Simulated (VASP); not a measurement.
Write the native input for VASP 6.6.1 that does the following.

```
Task                   : single point
Functional             : PBE
Potentials or basis    : VASP PAW PBE potentials, release 64 (Mo_sv, Si)
Cutoff                 : 520 eV
k mesh                 : 5 × 5 × 1
Occupations            : gaussian, width 0.1 eV
Spin                   : no spin polarisation
Dipole correction      : yes
Further INCAR settings : ALGO = Normal; EDIFF = 1e-06; NBANDS = 98
```

The structure of SiMo12 lies in POSCAR:

```
SiMo12
1.0
    5.4740406976      0.0000000000      0.0000000000
   -1.8246802325      5.1609750637      0.0000000000
    0.0000000000      0.0000000000     19.8082144280
Mo Si
12 1
Direct
    0.2500000000      0.2500000000      0.2019364246
    0.2500000000      0.7500000000      0.2019364246
    0.7500000000      0.2500000000      0.2019364246
    0.7500000000      0.7500000000      0.2019364246
    0.0000000000      0.0000000000      0.3106872620
    0.0000000000      0.5000000000      0.3106872620
    0.5000000000      0.0000000000      0.3106872620
    0.5000000000      0.5000000000      0.3106872620
    0.2500000000      0.2500000000      0.4194327792
    0.2500000000      0.7500000000      0.4194327792
    0.7500000000      0.2500000000      0.4194327792
    0.7500000000      0.7500000000      0.4194327792
    0.2500000000      0.3333333333      0.5342330733
```

One way to write it, as run:

INCAR

```
ALGO = Normal
DIPOL = 0.5 0.5 0.328
EDIFF = 1E-6
ENCUT = 520
GGA = PE
IDIPOL = 3
ISIF = 2
ISMEAR = 0
LASPH = True
LCHARG = False
LDIPOL = True
LREAL = False
LWAVE = False
NBANDS = 98
NELM = 60
PREC = Accurate
SIGMA = 0.1
```

KPOINTS

```
k-points
0
Gamma
  5 5 1
```

Potentials or basis: VASP PAW PBE potentials, release 64 (Mo_sv, Si).

Run with:

```bash
$ cat potpaw_PBE.64/Mo_sv/POTCAR potpaw_PBE.64/Si/POTCAR > POTCAR
$ mpirun -np 1 vasp_std > vasp.out
```

It gave:

The largest force is 0.826 eV/Å and the band gap on the k mesh is zero (bands 86 and 87 overlap by 1.69 eV).

It took 22 min on 1 thread of Intel(R) Xeon(R) 6975P-C (Granite Rapids), on a shared host, peak memory 0.84 GiB.
